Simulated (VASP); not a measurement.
# PtS2 (P-3m1) in VASP: further runs

Runs on PtS2. Level: PBEsol. Tasks: single point.

Program: VASP 6.6.1. These are calculated values, not measurements. Logs are shortened: lines on timing, memory, paths and dates and some standing lists are left out, and cuts for length are marked.

**1. The cell of the first run**

It takes space group P-3m1 (No. 164, trigonal). The conventional cell has a = 3.572 Å, b = 3.572 Å, c = 4.754 Å, α = 90.00°, β = 90.00°, γ = 120.00°. Pt (site symmetry -3m) has 6 S at 2.38 Å within 3.1 Å. S (site symmetry 3m) has 3 Pt at 2.38 Å and 6 S at 3.14 to 3.16 Å within 3.2 Å.

**2. Single point, PBEsol**

Input file INCAR:

```
SYSTEM = PtS2
ALGO = Normal ; EDIFF = 1E-6
ENCUT = 500 ; GGA = PS
GGA_COMPAT = .False. ; ISIF = 2
ISMEAR = -1 ; LASPH = .True.
LCHARG = .False. ; LREAL = .False.
LWAVE = .False. ; NBANDS = 18
NELM = 120 ; PREC = Accurate
SIGMA = 0.05
```

Input file KPOINTS:

```
k-points
0
Gamma
  10 10 6
  0 0 0
```

Input file POSCAR:

```
PtS2
1.0
    3.5723021419      0.0000000000      0.0000000000
   -1.7861510709      3.0937044048      0.0000000000
    0.0000000000      0.0000000000      4.7544066986
Pt S
1 2
Direct
    0.0000000000      0.0000000000      0.0000000000
    0.3333333333      0.6666666667      0.2516418564
    0.6666666667      0.3333333333      0.7483581436
```

Potentials or basis: VASP PAW PBE potentials, release 64 (Pt, S).

On the command line:

```sh
> cat potpaw_PBE.64/Pt/POTCAR potpaw_PBE.64/S/POTCAR > POTCAR
> mpirun -np 1 vasp_std > vasp.out
```

OUTCAR:

```text
SYSTEM = PtS2
   EDIFF = 1E-6
   ENCUT = 500
   GGA = PS
   ISIF = 2
   ISMEAR = -1
   LASPH = .True.
   LREAL = .False.
   NELM = 120
   PREC = Accurate

 ion  position               nearest neighbor table
   1  0.000  0.000  0.000-   2 2.38   3 2.38   2 2.38   3 2.38   3 2.38   2 2.38
   2  0.333  0.667  0.252-   1 2.38   1 2.38   1 2.38
   3  0.667  0.333  0.748-   1 2.38   1 2.38   1 2.38

  LATTYP: Found a hexagonal cell.
 ALAT       =     3.5723021419
 C/A-ratio  =     1.3309083358

  Lattice vectors:

 A1 = (   3.5723021419,   0.0000000000,   0.0000000000)
 A2 = (  -1.7861510709,   3.0937044048,   0.0000000000)
 A3 = (   0.0000000000,   0.0000000000,   4.7544066986)

Analysis of symmetry for initial positions (statically):
=====================================================================
 Subroutine PRICEL returns:
 Original cell was already a primitive cell.

 Routine SETGRP: Setting up the symmetry group for a
 hexagonal supercell.

 Subroutine GETGRP returns: Found 12 space group operations
 (whereof 12 operations were pure point group operations)
 out of a pool of 24 trial point group operations.

The static configuration has the point symmetry D_3d.

Analysis of symmetry for dynamics (positions and initial velocities):
=====================================================================
 Subroutine PRICEL returns:
 Original cell was already a primitive cell.

 Routine SETGRP: Setting up the symmetry group for a
 hexagonal supercell.

 Subroutine GETGRP returns: Found 12 space group operations
 (whereof 12 operations were pure point group operations)
 out of a pool of 24 trial point group operations.

The dynamic configuration has the point symmetry D_3d.

 Subroutine INISYM returns: Found 12 space group operations
 (whereof 12 operations are pure point group operations),
 and found     1 'primitive' translations

----------------------------------------------------------------------------------------

                                     Primitive cell

  volume of cell :      52.5440

  direct lattice vectors                    reciprocal lattice vectors
     3.572302142  0.000000000  0.000000000     0.279931529  0.161618544  0.000000000
    -1.786151071  3.093704405  0.000000000     0.000000000  0.323237087  0.000000000
     0.000000000  0.000000000  4.754406699     0.000000000  0.000000000  0.210331186

  length of vectors
     3.572302142  3.572302142  4.754406699     0.323237087  0.323237087  0.210331186

  position of ions in fractional coordinates (direct lattice)
     0.000000000  0.000000000  0.000000000
     0.333333333  0.666666667  0.251641856
     0.666666667  0.333333333  0.748358144

  ion indices of the primitive-cell ions
   primitive index   ion index
                 1           1
                 2           2
                 3           3

----------------------------------------------------------------------------------------

 KPOINTS: k-points

Automatic generation of k-mesh.
 Grid dimensions read from file:
 generate k-points for:   10   10    6

 Generating k-lattice:

  Cartesian coordinates                     Fractional coordinates (reciprocal lattice)
     0.027993153  0.016161854  0.000000000     0.100000000 -0.000000000  0.000000000
     0.000000000  0.032323709  0.000000000     0.000000000  0.100000000  0.000000000
     0.000000000  0.000000000  0.035055198     0.000000000  0.000000000  0.166666667

  Length of vectors
     0.032323709  0.032323709  0.035055198

  Shift w.r.t. Gamma in fractional coordinates (k-lattice)
     0.000000000  0.000000000  0.000000000

 Subroutine IBZKPT returns following result:
 ===========================================

 Found     72 irreducible k-points:

 Following reciprocal coordinates:
            Coordinates               Weight
  0.000000  0.000000  0.000000      1.000000
  0.100000  0.000000  0.000000      6.000000
  0.200000  0.000000  0.000000      6.000000
  0.300000  0.000000  0.000000      6.000000
  0.400000 -0.000000  0.000000      6.000000
  0.500000 -0.000000  0.000000      3.000000
[... 16 lines left out ...]
  0.000000  0.400000  0.166667      6.000000
  0.500000 -0.000000  0.166667      6.000000
 [... further k-points ...]
   k-points           NKPTS =     72   k-points in BZ     NKDIM =     72   number of bands    NBANDS=     18
   number of dos      NEDOS =    301   number of ions     NIONS =      3
   total plane-waves  NPLWV =  28224
   dimension x,y,z NGX =    28 NGY =   28 NGZ =   36
   dimension x,y,z NGXF=    56 NGYF=   56 NGZF=   72
   ions per type =               1   2
   NGX,Y,Z   is equivalent  to a cutoff of  13.03, 13.03, 12.59 a.u.
   NGXF,Y,Z  is equivalent  to a cutoff of  26.06, 26.06, 25.18 a.u.
 SYSTEM =  PtS2
   PREC   = accura    normal or accurate (medium, high low for compatibility)
   ISTART =      0    job   : 0-new  1-cont  2-samecut
   ICHARG =      2    charge: 1-file 2-atom 10-const
   ISPIN  =      1    spin polarized calculation?
   LNONCOLLINEAR =      F non collinear calculations
   LSORBIT =      F    spin-orbit coupling
   LASPH  =      T    aspherical Exc in radial PAW
   ENCUT  =  500.0 eV  36.75 Ry    6.06 a.u.   6.51  6.51  8.67*2*pi/ulx,y,z
   NELM   =    120;   NELMIN=  2; NELMDL= -5     # of ELM steps
   EDIFF  = 0.1E-05   stopping-criterion for ELM
   LREAL  =      F    real-space projection
   EDIFFG = 0.1E-04   stopping-criterion for IOM
   NSW    =      0    number of steps for IOM
   IBRION =     -1    ionic relax: 0-MD 1-quasi-New 2-CG
   NFREE  =      0    steps in history (QN), initial steepest desc. (CG)
   ISIF   =      2    stress and relaxation
   ISYM   =      2    0-nonsym 1-usesym 2-fastsym
   POTIM  = 0.5000    time-step for ionic-motion
   TEBEG  =    0.0;   TEEND  =   0.0 temperature during run
   PSTRESS=    0.0 pullay stress
   NELECT =      22.0000    total number of electrons
   NUPDOWN=      -1.0000    fix difference up-down
   EMIN   =  10.00;   EMAX   =-10.00  energy-range for DOS
   EFERMI =   0.00;   METHOD = LEGACY
   ISMEAR =    -1;   SIGMA  =   0.05  broadening in eV -4-tet -1-fermi 0-gaus
   EFERMI_NEDOS =   21; number of points for ismear=-14 and -15
   IALGO  =     38    algorithm
   IMIX   =      4    mixing-type and parameters
     AMIX     =   0.40;   BMIX     =  1.00
     AMIX_MAG =   1.60;   BMIX_MAG =  1.00
  volume/ion in A,a.u.               =      17.51       118.19
  Fermi-wavevector in a.u.,A,eV,Ry     =   1.224733  2.314409 20.408330  1.499970
  Thomas-Fermi vector in A             =   2.359796
   LORBIT       =      0    0 simple, 1 ext, 2 COOP (PROOUT), +10 PAW based schemes
   GGA     = PS    functional components
   LHFCALC =     F    Hartree Fock is set to
   AEXX    =    0.0000 exact exchange contribution
   IVDW    =     0    specifies the selected vdW correction
   LEPSILON=     F    determine dielectric tensor
   LRPA    =     F    only Hartree local field effects (RPA)
 non-spin polarized calculation
  energy-cutoff  :      500.00
  volume of cell :       52.54
 maximum number of plane-waves:      1385
 NGX is ok and might be reduce to    28

 number of electron      22.0000001 magnetization

 Free energy of the ion-electron system (eV)
  ---------------------------------------------------
  ext. energy  EPLUGINS =         0.00000000
  ---------------------------------------------------
  free energy    TOTEN  =       -16.99764217 eV

  energy without entropy =      -16.99703306  energy(sigma->0) =      -16.99733761

 E-fermi :   7.6396     XC(G=0): -11.1256

 val. band max:        7.6061730621   @ k =   0.0000   0.0000   0.0000
 cond. band min:       7.7998868878   @ k =   0.0000   0.3000   0.3333
 fundamental gap:      0.1937138257
 Fermi energy:         7.6395950157

 k-point     1 :       0.0000    0.0000    0.0000
  band No.  band energies     occupation
      1      -8.2576      2.00000
      2      -4.8950      2.00000
      3       0.0578      2.00000
      4       0.5068      2.00000
      5       0.5068      2.00000
      6       3.3889      2.00000
[... 10 lines left out ...]
     17      15.0286      0.00000
     18      20.0651      0.00000

 k-point     2 :       0.1000    0.0000    0.0000
  band No.  band energies     occupation
      1      -8.1298      2.00000
      2      -4.9823      2.00000
      3       0.1961      2.00000
      4       0.5913      2.00000
      5       0.6360      2.00000
      6       3.1984      2.00000
[... 10 lines left out ...]
     17      15.4124      0.00000
     18      18.2806      0.00000

 k-point     3 :       0.2000    0.0000    0.0000
  band No.  band energies     occupation
      1      -7.7649      2.00000
      2      -5.2029      2.00000
      3       0.5658      2.00000
      4       0.8153      2.00000
      5       0.9945      2.00000
      6       2.5404      2.00000
[... 10 lines left out ...]
     17      16.2039      0.00000
     18      16.6753      0.00000

 k-point     4 :       0.3000    0.0000    0.0000
  band No.  band energies     occupation
      1      -7.2242      2.00000
      2      -5.4783      2.00000
      3       0.8408      2.00000
      4       1.0818      2.00000
      5       1.4263      2.00000
      6       1.8823      2.00000
[... 375 lines left out ...]
      4       1.2479      2.00000
      5       1.9525      2.00000
      6       2.3188      2.00000
[... 10 lines left out ...]
     17      16.1260      0.00000
     18      17.1001      0.00000

 k-point    23 :       0.0000    0.4000    0.1667
  band No.  band energies     occupation
      1      -6.6581      2.00000
      2      -5.6644      2.00000
      3      -0.0426      2.00000
      4       1.1613      2.00000
      5       1.2695      2.00000
      6       2.8900      2.00000
[... 10 lines left out ...]
     17      16.7761      0.00000
     18      17.4252      0.00000

 k-point    24 :       0.5000   -0.0000    0.1667
  band No.  band energies     occupation
      1      -6.2566      2.00000
      2      -5.9476      2.00000
      3      -0.2219      2.00000
      4       1.2371      2.00000
      5       1.7359      2.00000
      6       2.9984      2.00000
[... 10 lines left out ...]
     17      16.4032      0.00000
     18      17.7566      0.00000

 [... further k-points ...]

------------------------ aborting loop because EDIFF is reached ----------------------------------------

  FORCE on cell =-STRESS in cart. coord.  units (eV):
  Direction    XX          YY          ZZ          XY          YZ          ZX
  --------------------------------------------------------------------------------------
  -------------------------------------------------------------------------------------
  Total       -0.1039370     -0.1039370     -0.0346424     -0.0000000      0.0000000      0.0000000
  in kB       -3.1692564     -3.1692564     -1.0563185     -0.0000000      0.0000000      0.0000000
  external PRESSURE =      -2.4649438 kB  Pullay stress =       0.0000000 kB

 VOLUME and BASIS-vectors are now :
 -----------------------------------------------------------------------------
  energy-cutoff  :      500.00
  volume of cell :       52.54
      direct lattice vectors                 reciprocal lattice vectors
     3.572302142  0.000000000  0.000000000     0.279931529  0.161618544  0.000000000
    -1.786151071  3.093704405  0.000000000     0.000000000  0.323237087  0.000000000
     0.000000000  0.000000000  4.754406699     0.000000000  0.000000000  0.210331186

 POSITION                                       TOTAL-FORCE (eV/Angst)
 -----------------------------------------------------------------------------------
      0.00000      0.00000      0.00000         0.000000      0.000000      0.000000
     -0.00000      2.06247      1.19641        -0.000000      0.000000     -0.026252
      1.78615      1.03123      3.55800         0.000000     -0.000000      0.026252
 -----------------------------------------------------------------------------------
    total drift:                                0.000000     -0.000000      0.000000

  FREE ENERGIE OF THE ION-ELECTRON SYSTEM (eV)
  ---------------------------------------------------
  free  energy   TOTEN  =       -16.9976421688 eV

  energy  without entropy=      -16.9970330550  energy(sigma->0) =      -16.99733761
```

Run time: 79 s. Hardware: 1 thread of Intel Xeon (Emerald Rapids), shared host; peak memory 0.21 GiB.

Results:

- Free energy: -16.9976 eV
- Pressure: -0.2 GPa
- Largest force: 0.026 eV/Å
- Band gap on the k mesh: 0.19 eV (least direct gap 0.90 eV)

Forces in eV/Å, atoms in the order of the input:
```
Pt   0.000  0.000  0.000
S    0.000  0.000 -0.026
S    0.000  0.000  0.026
```

Caveat: the PAW data sets were made with another functional, which shifts forces and pressure a little; spin-orbit coupling is left out, which moves the levels of the heavy elements. A k mesh can miss the band edges.

**3. Single point, PBEsol (in-plane strain +0.02, then relaxed in part)**

Input file INCAR:

```
PREC     = Accurate       # precision mode
ENCUT    = 500            # plane-wave cutoff, eV
EDIFF    = 1E-6           # SCF threshold, eV
ISMEAR   = 0              # smearing method
SIGMA    = 0.01           # smearing width, eV
LREAL    = False          # projectors in reciprocal space
LASPH    = True           # aspherical terms in the spheres
NELM     = 120            # most SCF steps
ALGO     = Normal         # electronic algorithm
ISIF     = 2              # what is computed and relaxed
LWAVE    = False          # write WAVECAR
LCHARG   = False          # write CHGCAR
GGA      = PS             # functional
NBANDS   = 18             # bands
GGA_COMPAT= False
```

Input file KPOINTS:

```
regular mesh
0
Gamma
  10 10 6
```

Input file POSCAR:

```
PtS2
1.0
    3.6437481847      0.0000000000      0.0000000000
   -1.8218740923      3.1555784929      0.0000000000
    0.0000000000      0.0000000000      4.5890640267
Pt S
1 2
Direct
    0.0000000000      0.0000000000      0.0000000000
    0.3333333333      0.6666666667      0.2522745173
    0.6666666667      0.3333333333      0.7477254827
```

Potentials or basis: VASP PAW PBE potentials, release 64 (Pt, S).

On the command line:

```sh
> cat potpaw_PBE.64/Pt/POTCAR potpaw_PBE.64/S/POTCAR > POTCAR
> mpirun -np 1 vasp_std > vasp.out
```

Run time: 33 s. Hardware: 1 thread of Intel Xeon (Emerald Rapids), shared host; peak memory 0.21 GiB.

The run converged. Its results:

| Quantity | Value |
| --- | --- |
| Free energy | -16.9634 eV |
| Pressure | -3.4 GPa |
| Largest force | 0.022 eV/Å |
| Band gap on the k mesh | 0.03 eV (least direct gap 0.84 eV) |

Forces on the atoms (eV/Å):
```
Pt   0.000  0.000  0.000
S    0.000  0.000 -0.022
S    0.000  0.000  0.022
```

Stress tensor (GPa, compression positive):
```
-5.09  0.00  0.00
 0.00 -5.09  0.00
 0.00  0.00 -0.12
```

Levels at points of the mesh, in eV from the valence-band top:
```
           k point  band 7  band 8  band 9  band 10  band 11  band 12  band 13  band 14  band 15  band 16
(0.00, 0.00, 0.00)   -4.24   -2.35   -1.71    -1.71     0.00     1.15     1.15     3.38     4.65     7.14
(0.50, 0.00, 0.00)   -4.24   -3.89   -3.70    -3.65    -2.95     0.66     2.24     4.98     6.27     7.17
(0.00, 0.00, 0.50)   -4.31   -3.20   -2.21    -2.21    -1.56     2.19     2.19     5.16     6.50     6.50
(0.50, 0.00, 0.50)   -3.73   -3.65   -3.41    -3.23    -1.48     0.78     1.38     4.80     5.06     7.95
```

Caveat: the cell differs from its parent crystal (in-plane strain +0.02, then relaxed in part); the cell stands under tension; the PAW data sets were made with another functional, which shifts forces and pressure a little; spin-orbit coupling is left out, which moves the levels of the heavy elements. A k mesh can miss the band edges.

[end of part 1 of 2]
